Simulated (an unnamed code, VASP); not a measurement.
## Sc6WO12: VASP beside the unnamed code

```
Sc W O
1.0
     4.66288    2.69211    2.94212
    -4.66288    2.69211    2.94212
     0.00000   -5.38423    2.94212
Sc W O
6 1 12
Direct
  0.14465 0.32980 0.61024
  0.61024 0.14465 0.32980
  0.32980 0.61024 0.14465
  0.85535 0.67020 0.38976
  0.38976 0.85535 0.67020
  0.67020 0.38976 0.85535
  0.00000 0.00000 0.00000
  0.95865 0.09991 0.30369
  0.30369 0.95865 0.09991
  0.09991 0.30369 0.95865
  0.04135 0.90009 0.69631
  0.69631 0.04135 0.90009
  0.90009 0.69631 0.04135
  0.41242 0.58205 0.82203
  0.82203 0.41242 0.58205
  0.58205 0.82203 0.41242
  0.58758 0.41795 0.17797
  0.17797 0.58758 0.41795
  0.41795 0.17797 0.58758
```

Alike in both runs: functional PBE; k mesh 4 × 4 × 4; occupations fermi-dirac, width 0.02 eV; no spin polarisation.

The unnamed code relaxed the structure, and its values are those at the end. VASP's run is a single point on that final structure, the one shown.

|  | VASP | unnamed code |
| --- | --- | --- |
| version | VASP 6.6.1 | unnamed code |
| potentials or method | VASP PAW PBE potentials, release 64 (Sc_sv, W_sv, O) | plane-wave PAW, scalar-relativistic |
| plane-wave cutoff (eV) | 520 | 420 |
| valence electrons in the cell | 152 | 152 |

VASP gave:

| Property | Result |
| --- | --- |
| gap on the k mesh at the Fermi level (eV) | 3.20 |
| pressure (GPa) | -0.1 |
| rms of the force components (eV/Å) | 0.041 |

Estimate the unnamed code's values.

gap on the k mesh at the Fermi level (eV): 3.21; pressure (GPa): -1.3; rms of the force components (eV/Å): 0.003.

The unnamed code's warnings: stress scf threshold loose.

Neither program's run includes spin-orbit coupling.

Cost of the runs:

|  | VASP | unnamed code |
| --- | --- | --- |
| wall time | not given | 26 s |
| run on | 1 core | 2 threads |
| processor | Intel Xeon Platinum 8488C (Sapphire Rapids) | AMD EPYC 9R45 (Zen 5) |
| launch command | `mpirun -np 1 vasp_std > vasp.out` | `dft run input.yaml --threads 2 --pin off --max-ram 5120MiB --backend cpu --events-out ev --progress --plain --runs-dir out` |

Each time is that of a single run on a host shared with other jobs, which can slow it. The unnamed code's time covers its whole relaxation, of 8 steps. The unnamed code was a development build.
